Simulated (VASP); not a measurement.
# Cs (Cmce) in VASP: single point with PBEsol

Aim: the single point of Cs with PBEsol.

Everything below comes from runs of VASP 6.6.1. Logs are shortened: lines on timing, memory, paths and dates and some standing lists are left out, and cuts for length are marked.

## Step 1: The cell of the first run

The typed cell holds 4 atoms: a = 5.297 Å, b = 5.297 Å, c = 15.636 Å, α = 90.00°, β = 90.00°, γ = 84.95°.

## Step 2: Single point, PBEsol

File INCAR:

```
  PREC = Accurate
  ENCUT = 520
  EDIFF = 1E-6
  ISMEAR = 0
  SIGMA = 0.1
  LREAL = False
  LASPH = True
  NELM = 80
  ALGO = Fast
  ISIF = 2
  LWAVE = False
  LCHARG = False
  GGA = PS
  NBANDS = 26
```

File KPOINTS:

```
regular mesh
0
Gamma
  8 8 4
```

File POSCAR:

```
Cs
1.0
    3.9069037404     -3.5770750249      0.0000000000
    3.9069037404      3.5770750249      0.0000000000
    0.0000000000      0.0000000000     15.6355463538
Cs
4
Direct
    0.7506629955      0.2493370045      0.1249668424
    0.7493370045      0.2506629955      0.6249668424
    0.2493370045      0.7506629955      0.8750331576
    0.2506629955      0.7493370045      0.3750331576
```

Potentials or basis: VASP PAW PBE potentials, release 64 (Cs_sv).

The run is started by

```console
> cat potpaw_PBE.64/Cs_sv/POTCAR > POTCAR
> mpirun -np 1 vasp_std > vasp.out
```

OUTCAR:

```text
PREC = Accurate
   ENCUT = 520
   EDIFF = 1E-6
   ISMEAR = 0
   LREAL = False
   LASPH = True
   NELM = 80
   ISIF = 2
   GGA = PS

 ion  position               nearest neighbor table
   1  0.751  0.249  0.125-
   2  0.749  0.251  0.625-
   3  0.249  0.751  0.875-
   4  0.251  0.749  0.375-

  LATTYP: Found a base centered orthorhombic cell.
 ALAT       =     7.1541500498
 B/A-ratio  =     1.0922062616
 C/A-ratio  =     2.1855211653

  Lattice vectors:

 A1 = (  -3.9069037404,  -3.5770750249,   0.0000000000)
 A2 = (   3.9069037404,  -3.5770750249,   0.0000000000)
 A3 = (   0.0000000000,   0.0000000000,  15.6355463538)

Analysis of symmetry for initial positions (statically):
=====================================================================
 Subroutine PRICEL returns:
 Original cell was already a primitive cell.

 Routine SETGRP: Setting up the symmetry group for a
 base centered orthorhombic supercell.

 Subroutine GETGRP returns: Found  8 space group operations
 (whereof  4 operations were pure point group operations)
 out of a pool of  8 trial point group operations.

The static configuration has the point symmetry C_2h.
 The point group associated with its full space group is D_2h.

Analysis of symmetry for dynamics (positions and initial velocities):
=====================================================================
 Subroutine PRICEL returns:
 Original cell was already a primitive cell.

 Routine SETGRP: Setting up the symmetry group for a
 base centered orthorhombic supercell.

 Subroutine GETGRP returns: Found  8 space group operations
 (whereof  4 operations were pure point group operations)
 out of a pool of  8 trial point group operations.

The dynamic configuration has the point symmetry C_2h.
 The point group associated with its full space group is D_2h.

 Subroutine INISYM returns: Found  8 space group operations
 (whereof  4 operations are pure point group operations),
 and found     1 'primitive' translations

----------------------------------------------------------------------------------------

                                     Primitive cell

  volume of cell :     437.0225

  direct lattice vectors                    reciprocal lattice vectors
     3.906903740 -3.577075025  0.000000000     0.127978582 -0.139779008  0.000000000
     3.906903740  3.577075025  0.000000000     0.127978582  0.139779008  0.000000000
     0.000000000  0.000000000 15.635546354     0.000000000  0.000000000  0.063956831

  length of vectors
     5.297108888  5.297108888 15.635546354     0.189516988  0.189516988  0.063956831

  position of ions in fractional coordinates (direct lattice)
     0.750662996  0.249337004  0.124966842
     0.749337004  0.250662996  0.624966842
     0.249337004  0.750662996  0.875033158
     0.250662996  0.749337004  0.375033158

  ion indices of the primitive-cell ions
   primitive index   ion index
                 1           1
                 2           2
                 3           3
                 4           4

----------------------------------------------------------------------------------------

 KPOINTS: regular mesh

Automatic generation of k-mesh.
 Grid dimensions read from file:
 generate k-points for:    8    8    4

 Generating k-lattice:

  Cartesian coordinates                     Fractional coordinates (reciprocal lattice)
     0.015997323 -0.017472376  0.000000000     0.125000000  0.000000000  0.000000000
     0.015997323  0.017472376  0.000000000     0.000000000  0.125000000  0.000000000
     0.000000000  0.000000000  0.015989208     0.000000000  0.000000000  0.250000000

  Length of vectors
     0.023689623  0.023689623  0.015989208

  Shift w.r.t. Gamma in fractional coordinates (k-lattice)
     0.000000000  0.000000000  0.000000000

 Subroutine IBZKPT returns following result:
 ===========================================

 Found     63 irreducible k-points:

 Following reciprocal coordinates:
            Coordinates               Weight
  0.000000  0.000000  0.000000      1.000000
  0.125000  0.000000  0.000000      4.000000
  0.250000  0.000000  0.000000      4.000000
  0.375000  0.000000  0.000000      4.000000
  0.500000  0.000000  0.000000      2.000000
  0.125000  0.125000  0.000000      2.000000
[... 16 lines left out ...]
  0.125000  0.000000  0.250000      8.000000
  0.250000  0.000000  0.250000      8.000000
 [... further k-points ...]
   k-points           NKPTS =     63   k-points in BZ     NKDIM =     63   number of bands    NBANDS=     26
   number of dos      NEDOS =    301   number of ions     NIONS =      4
   total plane-waves  NPLWV = 192000
   dimension x,y,z NGX =    40 NGY =   40 NGZ =  120
   dimension x,y,z NGXF=    80 NGYF=   80 NGZF=  240
   ions per type =               4
   NGX,Y,Z   is equivalent  to a cutoff of  12.55, 12.55, 12.76 a.u.
   NGXF,Y,Z  is equivalent  to a cutoff of  25.11, 25.11, 25.52 a.u.
 SYSTEM =  unknown system
   PREC   = accura    normal or accurate (medium, high low for compatibility)
   ISTART =      0    job   : 0-new  1-cont  2-samecut
   ICHARG =      2    charge: 1-file 2-atom 10-const
   ISPIN  =      1    spin polarized calculation?
   LNONCOLLINEAR =      F non collinear calculations
   LSORBIT =      F    spin-orbit coupling
   LASPH  =      T    aspherical Exc in radial PAW
   ENCUT  =  520.0 eV  38.22 Ry    6.18 a.u.   9.85  9.85 29.07*2*pi/ulx,y,z
   NELM   =     80;   NELMIN=  2; NELMDL= -5     # of ELM steps
   EDIFF  = 0.1E-05   stopping-criterion for ELM
   LREAL  =      F    real-space projection
[... 7 lines left out ...]
   TEBEG  =    0.0;   TEEND  =   0.0 temperature during run
   PSTRESS=    0.0 pullay stress
   NELECT =      36.0000    total number of electrons
   NUPDOWN=      -1.0000    fix difference up-down
   EMIN   =  10.00;   EMAX   =-10.00  energy-range for DOS
   EFERMI =   0.00;   METHOD = LEGACY
   ISMEAR =     0;   SIGMA  =   0.10  broadening in eV -4-tet -1-fermi 0-gaus
   EFERMI_NEDOS =   21; number of points for ismear=-14 and -15
   IALGO  =     68    algorithm
   IMIX   =      4    mixing-type and parameters
     AMIX     =   0.40;   BMIX     =  1.00
     AMIX_MAG =   1.60;   BMIX_MAG =  1.00
  volume/ion in A,a.u.               =     109.26       737.29
  Fermi-wavevector in a.u.,A,eV,Ry     =   0.712319  1.346087  6.903569  0.507398
  Thomas-Fermi vector in A             =   1.799663
   LORBIT       =      0    0 simple, 1 ext, 2 COOP (PROOUT), +10 PAW based schemes
   GGA     = PS    functional components
   LHFCALC =     F    Hartree Fock is set to
   AEXX    =    0.0000 exact exchange contribution
   IVDW    =     0    specifies the selected vdW correction
   LEPSILON=     F    determine dielectric tensor
   LRPA    =     F    only Hartree local field effects (RPA)
 non-spin polarized calculation
 RMM-DIIS sequential band-by-band and
 Gauss-broadening in eV      SIGMA  =   0.10
  energy-cutoff  :      520.00
  volume of cell :      437.02
 maximum number of plane-waves:     11820
   NGX = 19   NGY = 19   NGZ = 59

 number of electron      35.9999988 magnetization

 Free energy of the ion-electron system (eV)
  ---------------------------------------------------
  ext. energy  EPLUGINS =         0.00000000
  ---------------------------------------------------
  free energy    TOTEN  =        -3.77453844 eV

  energy without entropy =       -3.74640324  energy(sigma->0) =       -3.76047084

 E-fermi :   0.4969     XC(G=0):  -5.6113

 val. band max:        0.4885395692   @ k =   0.5000   0.1250   0.0000
 cond. band min:       0.5052500905   @ k =  -0.3750   0.2500   0.2500
 fundamental gap:      0.0167105213
 Fermi energy:         0.4968542152

 k-point     1 :       0.0000    0.0000    0.0000
  band No.  band energies     occupation
      1     -23.3123      2.00000
      2     -23.3075      2.00000
      3     -23.3075      2.00000
      4     -23.3027      2.00000
      5     -10.1791      2.00000
      6     -10.1051      2.00000
[... 18 lines left out ...]
     25       2.5802      0.00000
     26       2.5828      0.00000

 k-point     2 :       0.1250    0.0000    0.0000
  band No.  band energies     occupation
      1     -23.3115      2.00000
      2     -23.3071      2.00000
      3     -23.3070      2.00000
      4     -23.3026      2.00000
      5     -10.1719      2.00000
      6     -10.1156      2.00000
[... 18 lines left out ...]
     25       2.5247      0.00000
     26       2.5297      0.00000

 k-point     3 :       0.2500    0.0000    0.0000
  band No.  band energies     occupation
      1     -23.3093      2.00000
      2     -23.3060      2.00000
      3     -23.3059      2.00000
      4     -23.3026      2.00000
      5     -10.1520      2.00000
      6     -10.1446      2.00000
[... 18 lines left out ...]
     25       2.3820      0.00000
     26       2.5493      0.00000

 k-point     4 :       0.3750    0.0000    0.0000
  band No.  band energies     occupation
      1     -23.3067      2.00000
      2     -23.3048      2.00000
      3     -23.3048      2.00000
      4     -23.3030      2.00000
      5     -10.1759      2.00000
      6     -10.1759      2.00000
[... 18 lines left out ...]
     25       2.0092      0.00000
     26       2.6061      0.00000

 k-point     5 :       0.5000    0.0000    0.0000
  band No.  band energies     occupation
      1     -23.3044      2.00000
      2     -23.3044      2.00000
      3     -23.3044      2.00000
      4     -23.3044      2.00000
      5     -10.1891      2.00000
      6     -10.1891      2.00000
[... 18 lines left out ...]
     25       2.0412      0.00000
     26       2.0413      0.00000

 k-point     6 :       0.1250    0.1250    0.0000
  band No.  band energies     occupation
      1     -23.3109      2.00000
      2     -23.3066      2.00000
      3     -23.3066      2.00000
      4     -23.3023      2.00000
      5     -10.1678      2.00000
      6     -10.1136      2.00000
[... 427 lines left out ...]
 k-point    21 :       0.5000    0.5000    0.0000
  band No.  band energies     occupation
      1     -23.3027      2.00000
      2     -23.3013      2.00000
      3     -23.3013      2.00000
      4     -23.2999      2.00000
      5     -10.1788      2.00000
      6     -10.1770      2.00000
[... 18 lines left out ...]
     25       1.8556      0.00000
     26       1.9546      0.00000

 k-point    22 :       0.0000    0.0000    0.2500
  band No.  band energies     occupation
      1     -23.3119      2.00000
      2     -23.3093      2.00000
      3     -23.3057      2.00000
      4     -23.3031      2.00000
      5     -10.1737      2.00000
      6     -10.1340      2.00000
[... 18 lines left out ...]
     25       2.3353      0.00000
     26       2.8643      0.00000

 k-point    23 :       0.1250    0.0000    0.2500
  band No.  band energies     occupation
      1     -23.3111      2.00000
      2     -23.3087      2.00000
      3     -23.3054      2.00000
      4     -23.3030      2.00000
      5     -10.1679      2.00000
      6     -10.1383      2.00000
[... 18 lines left out ...]
     25       2.2544      0.00000
     26       2.7139      0.00000

 k-point    24 :       0.2500    0.0000    0.2500
  band No.  band energies     occupation
      1     -23.3091      2.00000
      2     -23.3072      2.00000
      3     -23.3047      2.00000
      4     -23.3028      2.00000
      5     -10.1557      2.00000
      6     -10.1553      2.00000
[... 18 lines left out ...]
     25       2.2835      0.00000
     26       2.3016      0.00000

 [... further k-points ...]

------------------------ aborting loop because EDIFF is reached ----------------------------------------

  FORCE on cell =-STRESS in cart. coord.  units (eV):
  Direction    XX          YY          ZZ          XY          YZ          ZX
  --------------------------------------------------------------------------------------
  -------------------------------------------------------------------------------------
  Total       -0.0297211      0.0219395     -0.0526450      0.0000000      0.0000000      0.0000000
  in kB       -0.1089612      0.0804327     -0.1930030      0.0000000      0.0000000      0.0000000
  external PRESSURE =      -0.0738438 kB  Pullay stress =       0.0000000 kB

 VOLUME and BASIS-vectors are now :
 -----------------------------------------------------------------------------
  energy-cutoff  :      520.00
  volume of cell :      437.02
      direct lattice vectors                 reciprocal lattice vectors
     3.906903740 -3.577075025  0.000000000     0.127978582 -0.139779008  0.000000000
     3.906903740  3.577075025  0.000000000     0.127978582  0.139779008  0.000000000
     0.000000000  0.000000000 15.635546354     0.000000000  0.000000000  0.063956831

 POSITION                                       TOTAL-FORCE (eV/Angst)
 -----------------------------------------------------------------------------------
      3.90690     -1.79328      1.95392         0.000000      0.000544      0.000351
      3.90690     -1.78379      9.77170         0.000000     -0.000544      0.000351
      3.90690      1.79328     13.68162         0.000000     -0.000544     -0.000351
      3.90690      1.78379      5.86385         0.000000      0.000544     -0.000351
 -----------------------------------------------------------------------------------
    total drift:                                0.000000      0.000000      0.000000

  FREE ENERGIE OF THE ION-ELECTRON SYSTEM (eV)
  ---------------------------------------------------
  free  energy   TOTEN  =        -3.7745384361 eV

  energy  without entropy=       -3.7464032424  energy(sigma->0) =       -3.76047084
```

Wall time 8.9 min (1 thread of Intel Xeon Platinum 8559C (Emerald Rapids), shared host); peak memory 0.78 GiB.

What came out:

```
Free energy            : -3.7745 eV
Pressure               : 0.0 GPa
Band gap on the k mesh : zero (bands 18 and 19 overlap by 1.36 eV)
```

Levels at points of the mesh, in eV from the Fermi level:
| k point | band 16 | band 17 | band 18 | band 19 | band 20 | band 21 |
| --- | --- | --- | --- | --- | --- | --- |
| (0.00, 0.00, 0.00) | -10.52 | -1.73 | -0.93 | -0.93 | 0.18 | 1.10 |
| (0.50, 0.00, 0.00) | -10.53 | -0.14 | -0.14 | -0.04 | -0.04 | 0.83 |
| (0.50, 0.50, 0.00) | -10.56 | 0.19 | 0.34 | 0.72 | 0.72 | 0.91 |
| (0.00, 0.00, 0.50) | -10.53 | -1.52 | -1.52 | -0.19 | -0.19 | 1.23 |
| (0.50, 0.00, 0.50) | -10.54 | -0.09 | -0.09 | -0.09 | -0.09 | 0.98 |
| (0.50, 0.50, 0.50) | -10.57 | 0.38 | 0.38 | 0.51 | 0.51 | 0.96 |

Caveat: the PAW data sets were made with another functional, which shifts forces and pressure a little; spin-orbit coupling is left out, which moves the levels of the heavy elements.
